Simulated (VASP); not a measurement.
Input of a VASP 6.6.1 run:

POSCAR

```
BAs
1.0
    0.0000000000      2.3918677353      2.3918677353
    2.3918677353      0.0000000000      2.3918677353
    2.3918677353      2.3918677353      0.0000000000
B As
1 1
Direct
    0.0000000000      0.0000000000      0.0000000000
    0.2500000000      0.2500000000      0.2500000000
```

File INCAR.step1:

```
SYSTEM = BAs
PREC = Accurate
ENCUT = 520
EDIFF = 1E-5
ISMEAR = 0
SIGMA = 0.01
LREAL = .FALSE.
LASPH = .TRUE.
NELM = 60
ALGO = Normal
ISIF = 2
LWAVE = .TRUE.
LCHARG = .FALSE.
NBANDS = 11
GGA = PE
```

INCAR.step2

```
SYSTEM = BAs
PREC = Accurate
ENCUT = 520
EDIFF = 1E-6
ISMEAR = 0
SIGMA = 0.01
LREAL = .FALSE.
LASPH = .TRUE.
NELM = 60
ALGO = Normal
ISIF = 2
LWAVE = .FALSE.
LCHARG = .FALSE.
METAGGA = R2SCAN
LHFCALC = .TRUE.
AEXX = 0.1
LMIXTAU = .TRUE.
PRECFOCK = Normal
NBANDS = 11
ISTART = 1
```

The input KPOINTS:

```
regular mesh
0
G
  6 6 6
  0 0 0
```

Potentials or basis: VASP PAW PBE potentials, release 64 (B, As).

The run is started by

```bash
$ cat potpaw_PBE.64/B/POTCAR potpaw_PBE.64/As/POTCAR > POTCAR
$ cp INCAR.step1 INCAR
$ mpirun -np 1 vasp_std > vasp.out
$ cp INCAR.step2 INCAR
$ mpirun -np 1 vasp_std > vasp.out
```

(1) Predict the pressure.

(2) Estimate the band gap on the k mesh.

Results:

(1) -0.9 GPa.

(2) 1.97 eV (least direct gap 4.00 eV).

Caveat: the PAW data sets were made with another functional, which shifts forces and pressure a little.

Timing: the r2SCANh single point behind this (2 atoms in its input) needed 4.9 min (wall time) on one MPI rank of Intel Xeon 6975P-C (Granite Rapids). The host was shared, so the time is rough.
